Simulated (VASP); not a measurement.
# ScAl2N3 (P-62m) in VASP: relaxation of cell and atoms with PBE

Aim: the relaxation of cell and atoms of ScAl2N3 with PBE.

Everything below comes from runs of VASP 6.6.1. Logs are shortened: lines on timing, memory, paths and dates and some standing lists are left out, and cuts for length are marked.

### 1 The cell of the first run

It takes space group P-62m (No. 189, hexagonal). The conventional cell has a = 4.327 Å, b = 4.327 Å, c = 5.123 Å, α = 90.00°, β = 90.00°, γ = 120.00°. Within 2.3 Å of Sc (site symmetry -62m) lie 2 Al at 1.69 Å. Within 2.3 Å of Al (site symmetry 3m) lie 1 Sc at 1.69 Å and 1 Al at 1.73 Å and 3 N at 2.12 Å. Within 2.8 Å of N (site symmetry m2m) lie 4 Al at 2.12 to 2.54 Å and 4 N at 2.20 Å.

The cell was generated, and may not be a known phase.

### 2 Relaxation of cell and atoms, PBE

Contents of INCAR:

```
SYSTEM = ScAl2N3
PREC = Accurate
ENCUT = 600
EDIFF = 1E-7
ISMEAR = 0
SIGMA = 0.15
LREAL = .FALSE.
LASPH = .TRUE.
NELM = 120
ALGO = Normal
ISIF = 3
LWAVE = .FALSE.
LCHARG = .FALSE.
GGA = PE
IBRION = 2
NSW = 36
EDIFFG = -0.08
GGA_COMPAT = .FALSE.
NELMIN = 4
```

Contents of KPOINTS:

```
regular mesh
0
G
  3 3 3
  0 0 0
```

Contents of POSCAR:

```
ScAl2N3
1.0
    4.3269101500      0.0000000000      0.0000000000
   -2.1634550700      3.7472141100      0.0000000000
    0.0000000000      0.0000000000      5.1226006700
Sc Al N
1 2 3
Direct
    0.0000000000      0.0000000000      0.0000000000
    0.0000000000      0.0000000000      0.3308510300
    0.0000000000      0.0000000000      0.6691489700
    0.4474311600      0.0000000000      0.5000000000
    0.0000000000      0.4474311600      0.5000000000
    0.5525688400      0.5525688400      0.5000000000
```

Potentials or basis: VASP PAW PBE potentials, release 64 (Sc_sv, Al, N).

Started as:

```console
$ cat potpaw_PBE.64/Sc_sv/POTCAR potpaw_PBE.64/Al/POTCAR potpaw_PBE.64/N/POTCAR > POTCAR
$ mpirun -np 1 vasp_std > vasp.out
```

OUTCAR:

```text
SYSTEM = ScAl2N3
   PREC = Accurate
   ENCUT = 600
   EDIFF = 1E-7
   ISMEAR = 0
   LREAL = .FALSE.
   LASPH = .TRUE.
   NELM = 120
   ISIF = 3
   GGA = PE
   IBRION = 2
   NSW = 36
   EDIFFG = -0.08
   NELMIN = 4

 ion  position               nearest neighbor table
   1  0.000  0.000  0.000-   2 1.69   3 1.69
   2  0.000  0.000  0.331-   1 1.69   3 1.73   5 2.12   4 2.12   6 2.12   5 2.54   4 2.54   6 2.54

   3  0.000  0.000  0.669-   1 1.69   2 1.73   5 2.12   4 2.12   6 2.12   5 2.54   4 2.54   6 2.54

   4  0.447  0.000  0.500-   2 2.12   3 2.12   2 2.54   3 2.54
   5  0.000  0.447  0.500-   2 2.12   3 2.12   2 2.54   3 2.54
   6  0.553  0.553  0.500-   2 2.12   3 2.12   2 2.54   3 2.54

 -----------------------------------------------------------------------------
|                                                                             |
|           W    W    AA    RRRRR   N    N  II  N    N   GGGG   !!!           |
|           W    W   A  A   R    R  NN   N  II  NN   N  G    G  !!!           |
|           W    W  A    A  R    R  N N  N  II  N N  N  G       !!!           |
|           W WW W  AAAAAA  RRRRR   N  N N  II  N  N N  G  GGG   !            |
|           WW  WW  A    A  R   R   N   NN  II  N   NN  G    G                |
|           W    W  A    A  R    R  N    N  II  N    N   GGGG   !!!           |
|                                                                             |
|     The distance between some ions is very small. Please check the          |
|     nearest-neighbor list in the OUTCAR file.                               |
|     I HOPE YOU KNOW WHAT YOU ARE DOING!                                     |
|                                                                             |
 -----------------------------------------------------------------------------

  LATTYP: Found a hexagonal cell.
 ALAT       =     4.3269101500
 C/A-ratio  =     1.1838934696

  Lattice vectors:

 A1 = (   4.3269101500,   0.0000000000,   0.0000000000)
 A2 = (  -2.1634550700,   3.7472141100,   0.0000000000)
 A3 = (   0.0000000000,   0.0000000000,   5.1226006700)

Analysis of symmetry for initial positions (statically):
=====================================================================
 Subroutine PRICEL returns:
 Original cell was already a primitive cell.

 Routine SETGRP: Setting up the symmetry group for a
 hexagonal supercell.

 Subroutine GETGRP returns: Found 12 space group operations
 (whereof 12 operations were pure point group operations)
 out of a pool of 24 trial point group operations.

The static configuration has the point symmetry D_3h.

Analysis of symmetry for dynamics (positions and initial velocities):
=====================================================================
 Subroutine PRICEL returns:
 Original cell was already a primitive cell.

 Routine SETGRP: Setting up the symmetry group for a
 hexagonal supercell.

 Subroutine GETGRP returns: Found 12 space group operations
 (whereof 12 operations were pure point group operations)
 out of a pool of 24 trial point group operations.

The dynamic configuration has the point symmetry D_3h.

 Subroutine INISYM returns: Found 12 space group operations
 (whereof 12 operations are pure point group operations),
 and found     1 'primitive' translations

----------------------------------------------------------------------------------------

                                     Primitive cell

  volume of cell :      83.0571

  direct lattice vectors                    reciprocal lattice vectors
     4.326910150  0.000000000  0.000000000     0.231111802  0.133432461  0.000000000
    -2.163455070  3.747214110  0.000000000     0.000000000  0.266864922  0.000000000
     0.000000000  0.000000000  5.122600670     0.000000000  0.000000000  0.195213343

  length of vectors
     4.326910150  4.326910148  5.122600670     0.266864922  0.266864922  0.195213343

  position of ions in fractional coordinates (direct lattice)
     0.000000000  0.000000000  0.000000000
     0.000000000  0.000000000  0.330851030
     0.000000000  0.000000000  0.669148970
     0.447431160  0.000000000  0.500000000
     0.000000000  0.447431160  0.500000000
     0.552568840  0.552568840  0.500000000

  ion indices of the primitive-cell ions
   primitive index   ion index
                 1           1
                 2           2
                 3           3
                 4           4
                 5           5
                 6           6

----------------------------------------------------------------------------------------

 KPOINTS: regular mesh

Automatic generation of k-mesh.
 Grid dimensions read from file:
 generate k-points for:    3    3    3

 Generating k-lattice:

  Cartesian coordinates                     Fractional coordinates (reciprocal lattice)
     0.077037267  0.044477487  0.000000000     0.333333333  0.000000000  0.000000000
     0.000000000  0.088954974  0.000000000     0.000000000  0.333333333  0.000000000
     0.000000000  0.000000000  0.065071114     0.000000000  0.000000000  0.333333333

  Length of vectors
     0.088954974  0.088954974  0.065071114

  Shift w.r.t. Gamma in fractional coordinates (k-lattice)
     0.000000000  0.000000000  0.000000000

 Subroutine IBZKPT returns following result:
 ===========================================

 Found      6 irreducible k-points:

 Following reciprocal coordinates:
            Coordinates               Weight
  0.000000  0.000000  0.000000      1.000000
  0.333333  0.000000  0.000000      6.000000
  0.333333  0.333333  0.000000      2.000000
  0.000000  0.000000  0.333333      2.000000
  0.333333  0.000000  0.333333     12.000000
  0.333333  0.333333  0.333333      4.000000
   k-points           NKPTS =      6   k-points in BZ     NKDIM =      6   number of bands    NBANDS=     20
   number of dos      NEDOS =    301   number of ions     NIONS =      6
   total plane-waves  NPLWV =  54432
   dimension x,y,z NGX =    36 NGY =   36 NGZ =   42
   dimension x,y,z NGXF=    72 NGYF=   72 NGZF=   84
   ions per type =               1   2   3
   NGX,Y,Z   is equivalent  to a cutoff of  13.83, 13.83, 13.63 a.u.
   NGXF,Y,Z  is equivalent  to a cutoff of  27.66, 27.66, 27.26 a.u.
 SYSTEM =  ScAl2N3
   PREC   = accura    normal or accurate (medium, high low for compatibility)
   ISTART =      0    job   : 0-new  1-cont  2-samecut
   ICHARG =      2    charge: 1-file 2-atom 10-const
   ISPIN  =      1    spin polarized calculation?
   LNONCOLLINEAR =      F non collinear calculations
   LSORBIT =      F    spin-orbit coupling
   LASPH  =      T    aspherical Exc in radial PAW
   ENCUT  =  600.0 eV  44.10 Ry    6.64 a.u.   8.64  8.64 10.23*2*pi/ulx,y,z
   NELM   =    120;   NELMIN=  4; NELMDL= -5     # of ELM steps
   EDIFF  = 0.1E-06   stopping-criterion for ELM
   LREAL  =      F    real-space projection
   EDIFFG = -.8E-01   stopping-criterion for IOM
   NSW    =     36    number of steps for IOM
   IBRION =      2    ionic relax: 0-MD 1-quasi-New 2-CG
   NFREE  =      1    steps in history (QN), initial steepest desc. (CG)
   ISIF   =      3    stress and relaxation
   ISYM   =      2    0-nonsym 1-usesym 2-fastsym
   POTIM  = 0.5000    time-step for ionic-motion
   TEBEG  =    0.0;   TEEND  =   0.0 temperature during run
   PSTRESS=    0.0 pullay stress
   NELECT =      32.0000    total number of electrons
   NUPDOWN=      -1.0000    fix difference up-down
   EMIN   =  10.00;   EMAX   =-10.00  energy-range for DOS
   EFERMI =   0.00;   METHOD = LEGACY
   ISMEAR =     0;   SIGMA  =   0.15  broadening in eV -4-tet -1-fermi 0-gaus
   EFERMI_NEDOS =   21; number of points for ismear=-14 and -15
   IALGO  =     38    algorithm
   IMIX   =      4    mixing-type and parameters
     AMIX     =   0.40;   BMIX     =  1.00
     AMIX_MAG =   1.60;   BMIX_MAG =  1.00
  volume/ion in A,a.u.               =      13.84        93.42
  Fermi-wavevector in a.u.,A,eV,Ry     =   1.191240  2.251117 19.307378  1.419052
  Thomas-Fermi vector in A             =   2.327306
   LORBIT       =      0    0 simple, 1 ext, 2 COOP (PROOUT), +10 PAW based schemes
   GGA     = PE    functional components
   LHFCALC =     F    Hartree Fock is set to
   AEXX    =    0.0000 exact exchange contribution
   IVDW    =     0    specifies the selected vdW correction
   LEPSILON=     F    determine dielectric tensor
   LRPA    =     F    only Hartree local field effects (RPA)
 conjugate gradient relaxation of ions
 non-spin polarized calculation
 Gauss-broadening in eV      SIGMA  =   0.15
  energy-cutoff  :      600.00
  volume of cell :       83.06
 maximum number of plane-waves:      2782
 NGX is ok and might be reduce to    36

--------------------------------------- Ionic step        1  -------------------------------------------

 number of electron      31.9999997 magnetization

 Free energy of the ion-electron system (eV)
  ---------------------------------------------------
  ext. energy  EPLUGINS =         0.00000000
  ---------------------------------------------------
  free energy    TOTEN  =        -9.69215325 eV

  energy without entropy =       -9.61130229  energy(sigma->0) =       -9.65172777

------------------------ aborting loop because EDIFF is reached ----------------------------------------

  FORCE on cell =-STRESS in cart. coord.  units (eV):
  Direction    XX          YY          ZZ          XY          YZ          ZX
  --------------------------------------------------------------------------------------
  -------------------------------------------------------------------------------------
  Total       -7.4935925     -7.4935925     90.0189813     -0.0000000      0.0000000      0.0000000
  in kB     -144.5518868   -144.5518868   1736.4720152     -0.0000002      0.0000000      0.0000000
  external PRESSURE =     482.4560806 kB  Pullay stress =       0.0000000 kB
[... 101 lines left out ...]
  FREE ENERGIE OF THE ION-ELECTRON SYSTEM (eV)
  ---------------------------------------------------
  free  energy   TOTEN  =       -29.2705592505 eV

  energy  without entropy=      -29.2169101333  energy(sigma->0) =      -29.24373469

 E-fermi :   3.4913     XC(G=0):  -9.2104

 val. band max:        3.4907938741   @ k =   0.3333   0.0000   0.3333
 cond. band min:       3.6019782400   @ k =   0.3333   0.3333   0.3333
 fundamental gap:      0.1111843659
 Fermi energy:         3.4912878413

 k-point     1 :       0.0000    0.0000    0.0000
  band No.  band energies     occupation
      1     -46.8487      2.00000
      2     -25.5550      2.00000
      3     -25.5550      2.00000
      4     -25.2365      2.00000
      5     -14.3806      2.00000
      6      -7.6024      2.00000
[... 127 lines left out ...]
     19       4.2434      0.00000
     20       6.0084      0.00000

[... ionic steps 4 to 7 ...]

--------------------------------------- Ionic step        8  -------------------------------------------

 number of electron      31.9999995 magnetization

------------------------ aborting loop because EDIFF is reached ----------------------------------------
[... 75 lines left out ...]
--------------------------------------- Ionic step       10  -------------------------------------------

 number of electron      31.9999987 magnetization

 Free energy of the ion-electron system (eV)
  ---------------------------------------------------
  ext. energy  EPLUGINS =         0.00000000
  ---------------------------------------------------
  free energy    TOTEN  =       -30.58447201 eV

  energy without entropy =      -30.45317425  energy(sigma->0) =      -30.51882313

 E-fermi :   3.8609     XC(G=0):  -9.4207

 val. band max:        3.8590099644   @ k =   0.3333   0.0000   0.3333
 cond. band min:       3.9691491853   @ k =   0.3333   0.3333   0.3333
 fundamental gap:      0.1101392209
 Fermi energy:         3.8609337932

 k-point     1 :       0.0000    0.0000    0.0000
  band No.  band energies     occupation
      1     -46.2699      2.00000
      2     -24.9777      2.00000
      3     -24.9777      2.00000
      4     -24.6666      2.00000
      5     -14.5569      2.00000
      6      -7.1431      2.00000
[... 160 lines left out ...]
  FREE ENERGIE OF THE ION-ELECTRON SYSTEM (eV)
  ---------------------------------------------------
  free  energy   TOTEN  =       -30.5844720058 eV

  energy  without entropy=      -30.4531742482  energy(sigma->0) =      -30.51882313

 reached required accuracy - stopping structural energy minimisation
```

Run time: 3.3 min. Hardware: 1 thread of Intel Xeon 8481C, shared host; peak memory 0.23 GiB.

Results:

* Free energy: -30.5845 eV
* Relaxed volume: 16.30 Å³/atom
* Relaxed cell: a = 3.781 Å, b = 3.781 Å, c = 7.899 Å, α = 90.00°, β = 90.00°, γ = 120.00°
* Space group after relaxing (to 0.1 Å): P-62m (No. 189)
* Energy gained by relaxing: 3482.1 meV/atom
* Ionic steps: 10
* Pressure after relaxing: 0.1 GPa
* Largest force after relaxing: 0.073 eV/Å
* Band gap on the k mesh: zero (bands 16 and 17 overlap by 0.71 eV)

Forces in eV/Å, atoms in the order of the input:
```
Sc   0.000  0.000  0.000
Al   0.000  0.000  0.041
Al   0.000  0.000 -0.041
N    0.073  0.000  0.000
N   -0.036  0.063  0.000
N   -0.036 -0.063  0.000
```

Step by step:
| step | energy change (eV) | largest force (eV/Å) | pressure (GPa) | volume (Å³) |
| --- | --- | --- | --- | --- |
| 1 | 0.0000 | 2.9508 | 48.25 | 83.06 |
| 2 | -18.6826 | 1.7421 | -18.28 | 126.44 |
| 3 | -19.5784 | 2.4521 | -9.77 | 114.90 |
| 4 | -19.6432 | 2.3673 | -11.19 | 116.57 |
| 5 | -20.7304 | 2.0471 | 3.55 | 98.66 |
| 6 | -20.8205 | 0.9885 | -0.87 | 102.07 |
| 7 | -20.8802 | 0.0708 | -1.24 | 100.26 |
| 8 | -20.8849 | 0.2429 | -1.41 | 99.43 |
| 9 | -20.8891 | 0.1619 | 1.12 | 96.77 |
| 10 | -20.8923 | 0.0726 | 0.09 | 97.81 |

Final structure:
```cif
data_structure
_symmetry_space_group_name_H-M 'P 1'
_symmetry_Int_Tables_number 1
_cell_length_a 3.7813
_cell_length_b 3.7813
_cell_length_c 7.8991
_cell_angle_alpha 90.000
_cell_angle_beta 90.000
_cell_angle_gamma 120.000
_cell_volume 97.81
loop_
_atom_site_label
_atom_site_type_symbol
_atom_site_fract_x
_atom_site_fract_y
_atom_site_fract_z
_atom_site_occupancy
Sc1 Sc 0.00000 0.00000 0.00000 1
Al1 Al 0.00000 0.00000 0.34662 1
Al2 Al 0.00000 0.00000 0.65338 1
N1 N 0.40111 0.00000 0.50000 1
N2 N 0.00000 0.40111 0.50000 1
N3 N 0.59889 0.59889 0.50000 1
```

Levels at points of the mesh, in eV from the Fermi level:
```csv
k point,band 13,band 14,band 15,band 16,band 17,band 18,band 19,band 20
"(0.00, 0.00, 0.00)",-3.16,-0.78,-0.76,-0.60,-0.60,1.13,1.13,1.86
```

Caveat: the k points lie up to 0.64 Å⁻¹ apart in the final cell, too coarse for converged energies and pressures of a metal; the volume moved by over 15 % at a fixed basis, so the end points are rough; the relaxation stopped at a loose force limit of 0.08 eV/Å, so its end isn't a converged minimum.

The gap in the log of VASP goes by the Fermi energy; the results here count the filled bands.